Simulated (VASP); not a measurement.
# AlN (F-43m) in VASP: notebook

AlN is run at these levels: PBE; tasks: single point.

Everything below comes from runs of VASP 6.6.1. Logs are shortened: lines on timing, memory, paths and dates and some standing lists are left out, and cuts for length are marked.

**1. The cell of the first run**

Symmetry: F-43m, No. 216, cubic system. Conventional cell: a = 4.403 Å, b = 4.403 Å, c = 4.403 Å, α = 90.00°, β = 90.00°, γ = 90.00°. Within 2.5 Å of Al (site symmetry -43m) lie 4 N at 1.91 Å. Within 2.5 Å of N (site symmetry -43m) lie 4 Al at 1.91 Å.

**2. Single point, PBE**

Input file INCAR:

```
PREC     = Accurate       # precision mode
ENCUT    = 600            # plane-wave cutoff, eV
EDIFF    = 1E-6           # SCF threshold, eV
ISMEAR   = 0              # smearing method
SIGMA    = 0.1            # smearing width, eV
LREAL    = False          # projectors in reciprocal space
LASPH    = True           # aspherical terms in the spheres
NELM     = 120            # most SCF steps
ALGO     = Normal         # electronic algorithm
ISIF     = 2              # what is computed and relaxed
LWAVE    = False          # write WAVECAR
LCHARG   = False          # write CHGCAR
GGA      = PE             # functional
NBANDS   = 16             # bands
GGA_COMPAT= False
```

Input file KPOINTS:

```
Automatic mesh
0
Gamma
  6 4 6
```

Input file POSCAR:

```
AlN
1.0
    3.1130547812      0.0000000000      0.0000000000
    0.0000000000      4.4025242245      0.0000000000
    0.0000000000      0.0000000000      3.1130547319
Al N
2 2
Direct
    0.0000000000      0.0000000000      0.0000000000
    0.5000000000      0.5000000000      0.5000117000
    0.5000000000      0.2500000000      0.0000000000
    0.0000000000      0.7500000000      0.5000117000
```

Potentials or basis: VASP PAW PBE potentials, release 64 (Al, N).

On the command line:

```bash
$ cat potpaw_PBE.64/Al/POTCAR potpaw_PBE.64/N/POTCAR > POTCAR
$ mpirun -np 1 vasp_std > vasp.out
```

OUTCAR:

```text
PREC = Accurate
   ENCUT = 600
   EDIFF = 1E-6
   ISMEAR = 0
   LREAL = False
   LASPH = True
   NELM = 120
   ISIF = 2
   GGA = PE

 ion  position               nearest neighbor table
   1  0.000  0.000  0.000-   4 1.91   3 1.91   3 1.91   4 1.91   2 3.11   2 3.11   2 3.11   2 3.11
                             2 3.11   2 3.11   2 3.11   2 3.11
   2  0.500  0.500  0.500-   3 1.91   4 1.91   4 1.91   3 1.91   1 3.11   1 3.11   1 3.11   1 3.11
                             1 3.11   1 3.11   1 3.11   1 3.11
   3  0.500  0.250  0.000-   2 1.91   1 1.91   1 1.91   2 1.91
   4  0.000  0.750  0.500-   1 1.91   2 1.91   2 1.91   1 1.91

  LATTYP: Found a simple tetragonal cell.
 ALAT       =     3.1130547812
 C/A-ratio  =     1.4142135407

  Lattice vectors:

 A1 = (  -3.1130547812,   0.0000000000,   0.0000000000)
 A2 = (   0.0000000000,   0.0000000000,   3.1130547319)
 A3 = (   0.0000000000,   4.4025242245,   0.0000000000)

Analysis of symmetry for initial positions (statically):
=====================================================================
 Subroutine PRICEL returns:
 Original cell was already a primitive cell.

 Routine SETGRP: Setting up the symmetry group for a
 simple tetragonal supercell.

 Subroutine GETGRP returns: Found  4 space group operations
 (whereof  2 operations were pure point group operations)
 out of a pool of 16 trial point group operations.

The static configuration has the point symmetry C_1h.
 The point group associated with its full space group is C_2v.

Analysis of symmetry for dynamics (positions and initial velocities):
=====================================================================
 Subroutine PRICEL returns:
 Original cell was already a primitive cell.

 Routine SETGRP: Setting up the symmetry group for a
 simple tetragonal supercell.

 Subroutine GETGRP returns: Found  4 space group operations
 (whereof  2 operations were pure point group operations)
 out of a pool of 16 trial point group operations.

The dynamic configuration has the point symmetry C_1h.
 The point group associated with its full space group is C_2v.

 Subroutine INISYM returns: Found  4 space group operations
 (whereof  2 operations are pure point group operations),
 and found     1 'primitive' translations

----------------------------------------------------------------------------------------

                                     Primitive cell

  volume of cell :      42.6653

  direct lattice vectors                    reciprocal lattice vectors
     3.113054781  0.000000000  0.000000000     0.321227884  0.000000000  0.000000000
     0.000000000  4.402524224  0.000000000     0.000000000  0.227142419  0.000000000
     0.000000000  0.000000000  3.113054732     0.000000000  0.000000000  0.321227889

  length of vectors
     3.113054781  4.402524224  3.113054732     0.321227884  0.227142419  0.321227889

  position of ions in fractional coordinates (direct lattice)
     0.000000000  0.000000000  0.000000000
     0.500000000  0.500000000  0.500011700
     0.500000000  0.250000000  0.000000000
     0.000000000  0.750000000  0.500011700

  ion indices of the primitive-cell ions
   primitive index   ion index
                 1           1
                 2           2
                 3           3
                 4           4

----------------------------------------------------------------------------------------

 KPOINTS: Automatic mesh

Automatic generation of k-mesh.
 Grid dimensions read from file:
 generate k-points for:    6    4    6

 Generating k-lattice:

  Cartesian coordinates                     Fractional coordinates (reciprocal lattice)
     0.053537981  0.000000000  0.000000000     0.166666667  0.000000000  0.000000000
     0.000000000  0.056785605  0.000000000     0.000000000  0.250000000  0.000000000
     0.000000000  0.000000000  0.053537982     0.000000000  0.000000000  0.166666667

  Length of vectors
     0.053537981  0.056785605  0.053537982

  Shift w.r.t. Gamma in fractional coordinates (k-lattice)
     0.000000000  0.000000000  0.000000000

 Subroutine IBZKPT returns following result:
 ===========================================

 Found     48 irreducible k-points:

 Following reciprocal coordinates:
            Coordinates               Weight
  0.000000  0.000000  0.000000      1.000000
  0.166667  0.000000  0.000000      2.000000
  0.000000  0.000000 -0.166667      2.000000
  0.333333  0.000000  0.000000      2.000000
  0.000000  0.000000 -0.333333      2.000000
  0.500000  0.000000  0.000000      1.000000
[... 16 lines left out ...]
  0.333333  0.000000  0.166667      4.000000
  0.166667  0.000000 -0.333333      4.000000
 [... further k-points ...]
   k-points           NKPTS =     48   k-points in BZ     NKDIM =     48   number of bands    NBANDS=     16
   number of dos      NEDOS =    301   number of ions     NIONS =      4
   total plane-waves  NPLWV =  28224
   dimension x,y,z NGX =    28 NGY =   36 NGZ =   28
   dimension x,y,z NGXF=    56 NGYF=   72 NGZF=   56
   ions per type =               2   2
   NGX,Y,Z   is equivalent  to a cutoff of  14.95, 13.59, 14.95 a.u.
   NGXF,Y,Z  is equivalent  to a cutoff of  29.91, 27.19, 29.91 a.u.
 SYSTEM =  unknown system
   PREC   = accura    normal or accurate (medium, high low for compatibility)
   ISTART =      0    job   : 0-new  1-cont  2-samecut
   ICHARG =      2    charge: 1-file 2-atom 10-const
   ISPIN  =      1    spin polarized calculation?
   LNONCOLLINEAR =      F non collinear calculations
   LSORBIT =      F    spin-orbit coupling
   LASPH  =      T    aspherical Exc in radial PAW
   ENCUT  =  600.0 eV  44.10 Ry    6.64 a.u.   6.22  8.79  6.22*2*pi/ulx,y,z
   NELM   =    120;   NELMIN=  2; NELMDL= -5     # of ELM steps
   EDIFF  = 0.1E-05   stopping-criterion for ELM
   LREAL  =      F    real-space projection
   EDIFFG = 0.1E-04   stopping-criterion for IOM
   NSW    =      0    number of steps for IOM
   IBRION =     -1    ionic relax: 0-MD 1-quasi-New 2-CG
   NFREE  =      0    steps in history (QN), initial steepest desc. (CG)
   ISIF   =      2    stress and relaxation
   ISYM   =      2    0-nonsym 1-usesym 2-fastsym
   POTIM  = 0.5000    time-step for ionic-motion
   TEBEG  =    0.0;   TEEND  =   0.0 temperature during run
   PSTRESS=    0.0 pullay stress
   NELECT =      16.0000    total number of electrons
   NUPDOWN=      -1.0000    fix difference up-down
   EMIN   =  10.00;   EMAX   =-10.00  energy-range for DOS
   EFERMI =   0.00;   METHOD = LEGACY
   ISMEAR =     0;   SIGMA  =   0.10  broadening in eV -4-tet -1-fermi 0-gaus
   EFERMI_NEDOS =   21; number of points for ismear=-14 and -15
   IALGO  =     38    algorithm
   IMIX   =      4    mixing-type and parameters
     AMIX     =   0.40;   BMIX     =  1.00
     AMIX_MAG =   1.60;   BMIX_MAG =  1.00
  volume/ion in A,a.u.               =      10.67        71.98
  Fermi-wavevector in a.u.,A,eV,Ry     =   1.180565  2.230943 18.962884  1.393733
  Thomas-Fermi vector in A             =   2.316855
   LORBIT       =      0    0 simple, 1 ext, 2 COOP (PROOUT), +10 PAW based schemes
   GGA     = PE    functional components
   LHFCALC =     F    Hartree Fock is set to
   AEXX    =    0.0000 exact exchange contribution
   IVDW    =     0    specifies the selected vdW correction
   LEPSILON=     F    determine dielectric tensor
   LRPA    =     F    only Hartree local field effects (RPA)
 non-spin polarized calculation
 Gauss-broadening in eV      SIGMA  =   0.10
  energy-cutoff  :      600.00
  volume of cell :       42.67
 maximum number of plane-waves:      1449
 NGX is ok and might be reduce to    28

 number of electron      15.9999998 magnetization

 Free energy of the ion-electron system (eV)
  ---------------------------------------------------
  ext. energy  EPLUGINS =         0.00000000
  ---------------------------------------------------
  free energy    TOTEN  =       -29.69660713 eV

  energy without entropy =      -29.69660713  energy(sigma->0) =      -29.69660713

 E-fermi :   6.2725     XC(G=0): -10.8309

 val. band max:        5.7494460481   @ k =   0.0000   0.0000   0.0000
 cond. band min:       9.0547105962   @ k =   0.5000   0.0000   0.5000
 fundamental gap:      3.3052645481
 Fermi energy:         6.2725263201

 k-point     1 :       0.0000    0.0000    0.0000
  band No.  band energies     occupation
      1      -9.0964      2.00000
      2      -6.5039      2.00000
      3       0.9180      2.00000
      4       4.0006      2.00000
      5       4.0006      2.00000
      6       5.7494      2.00000
[... 8 lines left out ...]
     15      19.3912      0.00000
     16      21.1902      0.00000

 k-point     2 :       0.1667    0.0000    0.0000
  band No.  band energies     occupation
      1      -8.8352      2.00000
      2      -6.4918      2.00000
      3       1.2124      2.00000
      4       2.9326      2.00000
      5       4.1840      2.00000
      6       4.5048      2.00000
[... 8 lines left out ...]
     15      18.9641      0.00000
     16      20.4192      0.00000

 k-point     3 :       0.0000    0.0000   -0.1667
  band No.  band energies     occupation
      1      -8.8352      2.00000
      2      -6.4918      2.00000
      3       1.2124      2.00000
      4       2.9326      2.00000
      5       4.1840      2.00000
      6       4.5048      2.00000
[... 8 lines left out ...]
     15      18.9641      0.00000
     16      20.4192      0.00000

 k-point     4 :       0.3333    0.0000    0.0000
  band No.  band energies     occupation
      1      -8.1274      2.00000
      2      -6.6375      2.00000
      3       1.5231      2.00000
      4       2.1281      2.00000
      5       2.6311      2.00000
      6       4.5632      2.00000
[... 8 lines left out ...]
     15      18.2646      0.00000
     16      18.9838      0.00000

 k-point     5 :       0.0000    0.0000   -0.3333
  band No.  band energies     occupation
      1      -8.1274      2.00000
      2      -6.6375      2.00000
      3       1.5231      2.00000
      4       2.1281      2.00000
      5       2.6311      2.00000
      6       4.5632      2.00000
[... 8 lines left out ...]
     15      18.2646      0.00000
     16      18.9838      0.00000

 k-point     6 :       0.5000    0.0000    0.0000
  band No.  band energies     occupation
      1      -7.2422      2.00000
      2      -7.2422      2.00000
      3       1.4458      2.00000
      4       1.4458      2.00000
      5       3.3117      2.00000
      6       3.3117      2.00000
[... 8 lines left out ...]
     15      18.0868      0.00000
     16      18.0868      0.00000
[... 267 lines left out ...]
 k-point    21 :       0.0000    0.5000    0.5000
  band No.  band energies     occupation
      1      -7.1174      2.00000
      2      -7.1174      2.00000
      3      -0.0064      2.00000
      4      -0.0064      2.00000
      5       5.2722      2.00000
      6       5.2722      2.00000
[... 8 lines left out ...]
     15      16.7477      0.00000
     16      16.7477      0.00000

 k-point    22 :       0.1667    0.0000    0.1667
  band No.  band energies     occupation
      1      -8.5826      2.00000
      2      -6.4642      2.00000
      3       1.4940      2.00000
      4       3.0161      2.00000
      5       3.2944      2.00000
      6       4.0249      2.00000
[... 8 lines left out ...]
     15      18.4926      0.00000
     16      18.7920      0.00000

 k-point    23 :       0.3333    0.0000    0.1667
  band No.  band energies     occupation
      1      -7.9040      2.00000
      2      -6.5556      2.00000
      3       1.6689      2.00000
      4       2.3717      2.00000
      5       2.5342      2.00000
      6       3.8176      2.00000
[... 8 lines left out ...]
     15      18.5086      0.00000
     16      19.2016      0.00000

 k-point    24 :       0.1667    0.0000   -0.3333
  band No.  band energies     occupation
      1      -7.9040      2.00000
      2      -6.5556      2.00000
      3       1.6689      2.00000
      4       2.3717      2.00000
      5       2.5342      2.00000
      6       3.8176      2.00000
[... 8 lines left out ...]
     15      18.5086      0.00000
     16      19.2016      0.00000

 [... further k-points ...]
[... 5 lines left out ...]
  --------------------------------------------------------------------------------------
  -------------------------------------------------------------------------------------
  Total       -0.0763857     -0.0872483     -0.0763810      0.0000000      0.0000000      0.0000000
  in kB       -2.8684515     -3.2763638     -2.8682755      0.0000000      0.0000000      0.0000000
  external PRESSURE =      -3.0043636 kB  Pullay stress =       0.0000000 kB

 VOLUME and BASIS-vectors are now :
 -----------------------------------------------------------------------------
  energy-cutoff  :      600.00
  volume of cell :       42.67
      direct lattice vectors                 reciprocal lattice vectors
     3.113054781  0.000000000  0.000000000     0.321227884  0.000000000  0.000000000
     0.000000000  4.402524224  0.000000000     0.000000000  0.227142419  0.000000000
     0.000000000  0.000000000  3.113054732     0.000000000  0.000000000  0.321227889

 POSITION                                       TOTAL-FORCE (eV/Angst)
 -----------------------------------------------------------------------------------
      0.00000      0.00000      0.00000         0.000000      0.000000      0.000452
      1.55653      2.20126      1.55656         0.000000      0.000000     -0.000452
      1.55653      1.10063      0.00000         0.000000     -0.000000      0.000485
      0.00000      3.30189      1.55656         0.000000     -0.000000     -0.000485
 -----------------------------------------------------------------------------------
    total drift:                                0.000000     -0.000001     -0.000000

  FREE ENERGIE OF THE ION-ELECTRON SYSTEM (eV)
  ---------------------------------------------------
  free  energy   TOTEN  =       -29.6966071344 eV

  energy  without entropy=      -29.6966071344  energy(sigma->0) =      -29.69660713
```

Run time: 31 s. Hardware: 1 thread of Intel Xeon 8481C, shared host; peak memory 0.18 GiB.

Results:

```yaml
Free_energy: -29.6966 eV
Pressure: -0.3 GPa
Band_gap_on_the_k_mesh: 3.31 eV
```

(Part 1 of 2 ends here.)
